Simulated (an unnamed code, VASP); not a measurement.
## One calculation of InP, two programs

```xyz
4
Lattice="0.0005 -2.7616 -2.7616 -2.7608 -0.0001 -2.7611 2.7973 2.7961 -5.5579" Properties=species:S:1:pos:R:3 pbc="T T T"
In   -2.7607   -2.7618   -5.5222
In    0.0190    0.0175   -5.5404
P     0.0082    0.0089   -2.7700
P     0.0286    0.0252   -8.3110
```

Change from the starting cell: cell x2, atoms moved at random (sigma 0.05 Å) and cell strained at random (1.5 %), then relaxed without symmetry.

Alike in both runs: functional PBE; k mesh 6 × 6 × 6; occupations gaussian, width 0.2 eV; no spin polarisation.

The unnamed code relaxed the structure, and its values are those at the end. VASP's run is a single point on that final structure, the one shown.

|  | VASP | unnamed code |
| --- | --- | --- |
| version | VASP 6.6.1 | unnamed code |
| potentials or method | VASP PAW PBE potentials, release 64 (In_d, P), cutoff 520 eV | scalar-relativistic, plane waves, PAW |
| valence electrons in the cell | 36 | 36 |

```csv
,VASP,unnamed code,unnamed code less VASP
gap on the k mesh at the Fermi level (eV),none,none,-
pressure (GPa),0.0,0.0,+0.06
```

A gap of «none» marks a metal or a gap that the smearing closes.

How long it took:

|  | unnamed code | VASP |
| --- | --- | --- |
| wall time | 82 s | not given |
| run on | 1 thread | 1 core |
| processor | AMD EPYC 7R43 (Zen 3) | Intel Xeon Platinum 8488C (Sapphire Rapids) |
| launch command | `dft run input.yaml --threads 1 --pin off --max-ram 2560MiB --backend cpu --events-out ev --progress --plain --runs-dir out` | `mpirun -np 1 vasp_std > vasp.out` |

Each time is that of a single run on a shared host, so it is rough. The unnamed code's time covers its whole relaxation, of 4 steps. The unnamed code was a development build. These times show the scale of the cost.
